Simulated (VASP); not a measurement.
# SnTeSe in VASP: a series of runs

Aim: see how the results for SnTeSe move with the level of theory and the settings. Levels: PBE, PBE+D3(BJ). Tasks: single point.

All numbers are computed with VASP 6.6.1; they aren't measurements. Logs are shortened: lines on timing, memory, paths and dates and some standing lists are left out, and cuts for length are marked.

### 1 The cell of the first run

The cell holds a slab with vacuum, 3 atoms: a = 3.860 Å, b = 3.860 Å, c = 31.841 Å, α = 90.00°, β = 90.00°, γ = 120.00°.

### 2 Single point, PBE

INCAR

```
ALGO     = Normal         # electronic algorithm
DIPOL    = 0.5 0.5 0.283
EDIFF    = 1E-6           # SCF threshold, eV
ENCUT    = 400            # plane-wave cutoff, eV
GGA      = PE             # functional
GGA_COMPAT= False        
IDIPOL   = 3            
ISIF     = 2              # what is computed and relaxed
ISMEAR   = 0              # smearing method
LASPH    = True           # aspherical terms in the spheres
LCHARG   = False          # write CHGCAR
LDIPOL   = True         
LREAL    = False          # projectors in reciprocal space
LWAVE    = False          # write WAVECAR
NBANDS   = 20             # bands
NELM     = 120            # most SCF steps
NELMDL   = -8           
PREC     = Accurate       # precision mode
SIGMA    = 0.2            # smearing width, eV
```

KPOINTS

```
k-points
0
Gamma
  6 6 1
```

POSCAR

```
SnTeSe
1.0
    3.8601256034      0.0000000000      0.0000000000
   -1.9300628017      3.3429668344      0.0000000000
    0.0000000000      0.0000000000     31.8412825252
Sn Se Te
1 1 1
Direct
    0.3333333333      0.6666666667      0.2866978994
    0.6666666667      0.3333333333      0.3384561653
    0.6666666667      0.3333333333      0.2228017292
```

Potentials or basis: VASP PAW PBE potentials, release 64 (Sn_d, Se, Te).

Command:

```console
> cat potpaw_PBE.64/Sn_d/POTCAR potpaw_PBE.64/Se/POTCAR potpaw_PBE.64/Te/POTCAR > POTCAR
> mpirun -np 1 vasp_std > vasp.out
```

OUTCAR:

```text
EDIFF = 1E-6
   ENCUT = 400
   GGA = PE
   ISIF = 2
   ISMEAR = 0
   LASPH = True
   LREAL = False
   NELM = 120
   NELMDL = -8
   PREC = Accurate

 ion  position               nearest neighbor table
   1  0.333  0.667  0.287-   2 2.77   2 2.77   2 2.77   3 3.02   3 3.02   3 3.02
   2  0.667  0.333  0.338-   1 2.77   1 2.77   1 2.77
   3  0.667  0.333  0.223-   1 3.02   1 3.02   1 3.02

  LATTYP: Found a hexagonal cell.
 ALAT       =     3.8601256034
 C/A-ratio  =     8.2487685108

  Lattice vectors:

 A1 = (   3.8601256034,   0.0000000000,   0.0000000000)
 A2 = (  -1.9300628017,   3.3429668344,   0.0000000000)
 A3 = (   0.0000000000,   0.0000000000,  31.8412825252)

Analysis of symmetry for initial positions (statically):
=====================================================================
 Subroutine PRICEL returns:
 Original cell was already a primitive cell.

 Routine SETGRP: Setting up the symmetry group for a
 hexagonal supercell.

 Subroutine GETGRP returns: Found  6 space group operations
 (whereof  6 operations were pure point group operations)
 out of a pool of 24 trial point group operations.

The static configuration has the point symmetry C_3v.

Analysis of symmetry for dynamics (positions and initial velocities):
=====================================================================
 Subroutine PRICEL returns:
 Original cell was already a primitive cell.

 Routine SETGRP: Setting up the symmetry group for a
 hexagonal supercell.

 Subroutine GETGRP returns: Found  6 space group operations
 (whereof  6 operations were pure point group operations)
 out of a pool of 24 trial point group operations.

The dynamic configuration has the point symmetry C_3v.

 Subroutine INISYM returns: Found  6 space group operations
 (whereof  6 operations are pure point group operations),
 and found     1 'primitive' translations

----------------------------------------------------------------------------------------

                                     Primitive cell

  volume of cell :     410.8886

  direct lattice vectors                    reciprocal lattice vectors
     3.860125603  0.000000000  0.000000000     0.259058928  0.149567742  0.000000000
    -1.930062802  3.342966834  0.000000000     0.000000000  0.299135483  0.000000000
     0.000000000  0.000000000 31.841282525     0.000000000  0.000000000  0.031405770

  length of vectors
     3.860125603  3.860125603 31.841282525     0.299135483  0.299135483  0.031405770

  position of ions in fractional coordinates (direct lattice)
     0.333333333  0.666666667  0.286697899
     0.666666667  0.333333333  0.338456165
     0.666666667  0.333333333  0.222801729

  ion indices of the primitive-cell ions
   primitive index   ion index
                 1           1
                 2           2
                 3           3

----------------------------------------------------------------------------------------

 KPOINTS: k-points

Automatic generation of k-mesh.
 Grid dimensions read from file:
 generate k-points for:    6    6    1

 Generating k-lattice:

  Cartesian coordinates                     Fractional coordinates (reciprocal lattice)
     0.043176488  0.024927957  0.000000000     0.166666667  0.000000000  0.000000000
     0.000000000  0.049855914  0.000000000     0.000000000  0.166666667  0.000000000
     0.000000000  0.000000000  0.031405770     0.000000000  0.000000000  1.000000000

  Length of vectors
     0.049855914  0.049855914  0.031405770

  Shift w.r.t. Gamma in fractional coordinates (k-lattice)
     0.000000000  0.000000000  0.000000000

 Subroutine IBZKPT returns following result:
 ===========================================

 Found      7 irreducible k-points:

 Following reciprocal coordinates:
            Coordinates               Weight
  0.000000  0.000000  0.000000      1.000000
  0.166667  0.000000  0.000000      6.000000
  0.333333 -0.000000  0.000000      6.000000
  0.500000  0.000000  0.000000      3.000000
  0.166667  0.166667  0.000000      6.000000
  0.333333  0.166667  0.000000     12.000000
  0.333333  0.333333  0.000000      2.000000
   k-points           NKPTS =      7   k-points in BZ     NKDIM =      7   number of bands    NBANDS=     20
   number of dos      NEDOS =    301   number of ions     NIONS =      3
   total plane-waves  NPLWV = 164640
   dimension x,y,z NGX =    28 NGY =   28 NGZ =  210
   dimension x,y,z NGXF=    56 NGYF=   56 NGZF=  420
   ions per type =               1   1   1
   NGX,Y,Z   is equivalent  to a cutoff of  12.06, 12.06, 10.96 a.u.
   NGXF,Y,Z  is equivalent  to a cutoff of  24.12, 24.12, 21.93 a.u.
 SYSTEM =  unknown system
   PREC   = accura    normal or accurate (medium, high low for compatibility)
   ISTART =      0    job   : 0-new  1-cont  2-samecut
   ICHARG =      2    charge: 1-file 2-atom 10-const
   ISPIN  =      1    spin polarized calculation?
   LNONCOLLINEAR =      F non collinear calculations
   LSORBIT =      F    spin-orbit coupling
   LASPH  =      T    aspherical Exc in radial PAW
   ENCUT  =  400.0 eV  29.40 Ry    5.42 a.u.   6.29  6.29 51.93*2*pi/ulx,y,z
   NELM   =    120;   NELMIN=  2; NELMDL= -8     # of ELM steps
   EDIFF  = 0.1E-05   stopping-criterion for ELM
   LREAL  =      F    real-space projection
   EDIFFG = 0.1E-04   stopping-criterion for IOM
   NSW    =      0    number of steps for IOM
   IBRION =     -1    ionic relax: 0-MD 1-quasi-New 2-CG
   NFREE  =      0    steps in history (QN), initial steepest desc. (CG)
   ISIF   =      2    stress and relaxation
   ISYM   =      2    0-nonsym 1-usesym 2-fastsym
   POTIM  = 0.5000    time-step for ionic-motion
   TEBEG  =    0.0;   TEEND  =   0.0 temperature during run
   PSTRESS=    0.0 pullay stress
   NELECT =      26.0000    total number of electrons
   NUPDOWN=      -1.0000    fix difference up-down
   EMIN   =  10.00;   EMAX   =-10.00  energy-range for DOS
   EFERMI =   0.00;   METHOD = LEGACY
   ISMEAR =     0;   SIGMA  =   0.20  broadening in eV -4-tet -1-fermi 0-gaus
   EFERMI_NEDOS =   21; number of points for ismear=-14 and -15
   IALGO  =     38    algorithm
   IMIX   =      4    mixing-type and parameters
     AMIX     =   0.40;   BMIX     =  1.00
     AMIX_MAG =   1.60;   BMIX_MAG =  1.00
  volume/ion in A,a.u.               =     136.96       924.27
  Fermi-wavevector in a.u.,A,eV,Ry     =   0.652366  1.232793  5.790385  0.425581
  Thomas-Fermi vector in A             =   1.722263
   LORBIT       =      0    0 simple, 1 ext, 2 COOP (PROOUT), +10 PAW based schemes
   GGA     = PE    functional components
   LHFCALC =     F    Hartree Fock is set to
   AEXX    =    0.0000 exact exchange contribution
   IVDW    =     0    specifies the selected vdW correction
   LEPSILON=     F    determine dielectric tensor
   LRPA    =     F    only Hartree local field effects (RPA)
 non-spin polarized calculation
 Gauss-broadening in eV      SIGMA  =   0.20
  energy-cutoff  :      400.00
  volume of cell :      410.89
 maximum number of plane-waves:      7519
 NGX is ok and might be reduce to    28
   NGX = 13   NGY = 13   NGZ =103

 dipolmoment           0.000000      0.000000     -0.024893 electrons x Angstroem

 number of electron      25.9999990 magnetization

 dipolmoment           0.000000      0.000000      0.026006 electrons x Angstroem

 Free energy of the ion-electron system (eV)
  ---------------------------------------------------
  ext. energy  EPLUGINS =         0.00000000
  ---------------------------------------------------
  free energy    TOTEN  =       -10.39056217 eV

  energy without entropy =      -10.33417360  energy(sigma->0) =      -10.36236788

 E-fermi :  -2.9163     XC(G=0):  -2.3744

 val. band max:       -3.2979155694   @ k =   0.3333  -0.0000   0.0000
 cond. band min:      -2.8142129641   @ k =   0.3333  -0.0000   0.0000
 fundamental gap:      0.4837026054
 Fermi energy:        -2.9163487500

 k-point     1 :       0.0000    0.0000    0.0000
  band No.  band energies     occupation
      1     -24.7295      2.00000
      2     -24.7295      2.00000
      3     -24.6668      2.00000
      4     -24.6659      2.00000
      5     -24.6659      2.00000
      6     -16.5714      2.00000
[... 12 lines left out ...]
     19       2.0493      0.00000
     20       2.2625      0.00000

 k-point     2 :       0.1667    0.0000    0.0000
  band No.  band energies     occupation
      1     -24.7324      2.00000
      2     -24.7190      2.00000
      3     -24.6748      2.00000
      4     -24.6675      2.00000
      5     -24.6607      2.00000
      6     -16.3395      2.00000
[... 12 lines left out ...]
     19       2.3525      0.00000
     20       2.6152      0.00000

 k-point     3 :       0.3333   -0.0000    0.0000
  band No.  band energies     occupation
      1     -24.7396      2.00000
      2     -24.6980      2.00000
      3     -24.6920      2.00000
      4     -24.6707      2.00000
      5     -24.6478      2.00000
      6     -15.7854      2.00000
[... 12 lines left out ...]
     19       3.0932      0.00000
     20       3.6232      0.00000

 k-point     4 :       0.5000    0.0000    0.0000
  band No.  band energies     occupation
      1     -24.7437      2.00000
      2     -24.7003      2.00000
      3     -24.6876      2.00000
      4     -24.6722      2.00000
      5     -24.6411      2.00000
      6     -15.4393      2.00000
[... 12 lines left out ...]
     19       3.4174      0.00000
     20       4.5355      0.00000

 k-point     5 :       0.1667    0.1667    0.0000
  band No.  band energies     occupation
      1     -24.7334      2.00000
      2     -24.7077      2.00000
      3     -24.6864      2.00000
      4     -24.6713      2.00000
      5     -24.6511      2.00000
      6     -15.9404      2.00000
[... 12 lines left out ...]
     19       2.9610      0.00000
     20       3.3215      0.00000

 k-point     6 :       0.3333    0.1667    0.0000
  band No.  band energies     occupation
      1     -24.7340      2.00000
      2     -24.6980      2.00000
      3     -24.6948      2.00000
      4     -24.6758      2.00000
      5     -24.6424      2.00000
      6     -15.4523      2.00000
[... 12 lines left out ...]
     19       3.6641      0.00000
     20       4.4801      0.00000

 k-point     7 :       0.3333    0.3333    0.0000
  band No.  band energies     occupation
      1     -24.7219      2.00000
      2     -24.7040      2.00000
      3     -24.6944      2.00000
      4     -24.6819      2.00000
      5     -24.6413      2.00000
      6     -15.2737      2.00000
[... 12 lines left out ...]
     19       4.7211      0.00000
     20       4.9169      0.00000

------------------------ aborting loop because EDIFF is reached ----------------------------------------

 vacuum level on the upper side and lower side of the slab       (xc-potential included)         0.171        -0.186

  FORCE on cell =-STRESS in cart. coord.  units (eV):
  Direction    XX          YY          ZZ          XY          YZ          ZX
  --------------------------------------------------------------------------------------
  -------------------------------------------------------------------------------------
  Total        0.4303685      0.4303685      1.4729558      0.0000000      0.0000000      0.0000000
  in kB        1.6781354      1.6781354      5.7434949      0.0000000      0.0000000      0.0000000
  external PRESSURE =       3.0332553 kB  Pullay stress =       0.0000000 kB

 VOLUME and BASIS-vectors are now :
 -----------------------------------------------------------------------------
  energy-cutoff  :      400.00
  volume of cell :      410.89
      direct lattice vectors                 reciprocal lattice vectors
     3.860125603  0.000000000  0.000000000     0.259058928  0.149567742  0.000000000
    -1.930062802  3.342966834  0.000000000     0.000000000  0.299135483  0.000000000
     0.000000000  0.000000000 31.841282525     0.000000000  0.000000000  0.031405770

 POSITION                                       TOTAL-FORCE (eV/Angst)
 -----------------------------------------------------------------------------------
     -0.00000      2.22864      9.12883         0.000000     -0.000000      0.180535
      1.93006      1.11432     10.77688        -0.000000      0.000000      0.307431
      1.93006      1.11432      7.09429        -0.000000      0.000000     -0.487966
 -----------------------------------------------------------------------------------
    total drift:                                0.000000     -0.000000     -0.000498

  FREE ENERGIE OF THE ION-ELECTRON SYSTEM (eV)
  ---------------------------------------------------
  free  energy   TOTEN  =       -10.3905621650 eV

  energy  without entropy=      -10.3341735975  energy(sigma->0) =      -10.36236788

 vacuum level on the upper side and lower side of the slab         2.440         2.076
```

It took 70 s on 1 thread of Intel Xeon 8481C, shared host; peak memory 0.43 GiB.

What came out:

```
Free energy            : -10.3906 eV
Largest force          : 0.488 eV/Å
Band gap on the k mesh : zero (bands 13 and 14 overlap by 1.04 eV)
```

Forces on the atoms (eV/Å):
```
Sn   0.000  0.000  0.181
Se   0.000  0.000  0.307
Te   0.000  0.000 -0.488
```

Levels at points of the mesh, in eV from the Fermi level:
```
           k point  band 11  band 12  band 13  band 14  band 15  band 16
(0.00, 0.00, 0.00)    -1.06     0.29     0.52     0.52     3.41     3.58
(0.50, 0.00, 0.00)    -2.39    -0.85    -0.60    -0.53     1.86     3.37
```

Caveat: spin-orbit coupling is left out, which moves the levels of the heavy elements.

### 3 Single point, PBE

INCAR

```
SYSTEM = SnTeSe
ALGO = Normal
DIPOL = 0.5 0.5 0.283
EDIFF = 1E-6
ENCUT = 400
GGA = PE
GGA_COMPAT = .False.
IDIPOL = 3
ISIF = 2
ISMEAR = -1
LASPH = .True.
LCHARG = .True.
LDIPOL = .True.
LELF = .True.
LREAL = .False.
LVACPOTAV = .True.
LVHAR = .True.
LWAVE = .False.
NBANDS = 20
NELM = 120
NELMDL = -8
PREC = Accurate
SIGMA = 0.02
```

KPOINTS

```
k-points
0
Gamma
  6 6 1
  0 0 0
```

POSCAR is that of step 2.

Potentials or basis: VASP PAW PBE potentials, release 64 (Sn_d, Se, Te).

Command:

```console
> cat potpaw_PBE.64/Sn_d/POTCAR potpaw_PBE.64/Se/POTCAR potpaw_PBE.64/Te/POTCAR > POTCAR
> mpirun -np 1 vasp_std > vasp.out
```

Wall time 79 s (1 thread of Intel Xeon 8481C, shared host); peak memory 0.42 GiB.

It converged, with:

* Free energy: -10.3495 eV
* Largest force: 0.524 eV/Å
* Band gap on the k mesh: zero (bands 13 and 14 overlap by 1.03 eV)

Forces on the atoms (eV/Å):
```
Sn   0.000  0.000  0.228
Se   0.000  0.000  0.296
Te   0.000  0.000 -0.524
```

Levels at points of the mesh, in eV from the Fermi level:
```tsv
k point	band 11	band 12	band 13	band 14	band 15	band 16
(0.00, 0.00, 0.00)	-1.14	0.21	0.42	0.42	3.32	3.50
(0.50, 0.00, 0.00)	-2.47	-0.94	-0.70	-0.62	1.77	3.28
```

Caveat: spin-orbit coupling is left out, which moves the levels of the heavy elements.

(Part 1 of 2 ends here.)

The gap in the log of VASP goes by the Fermi energy; the results here count the filled bands.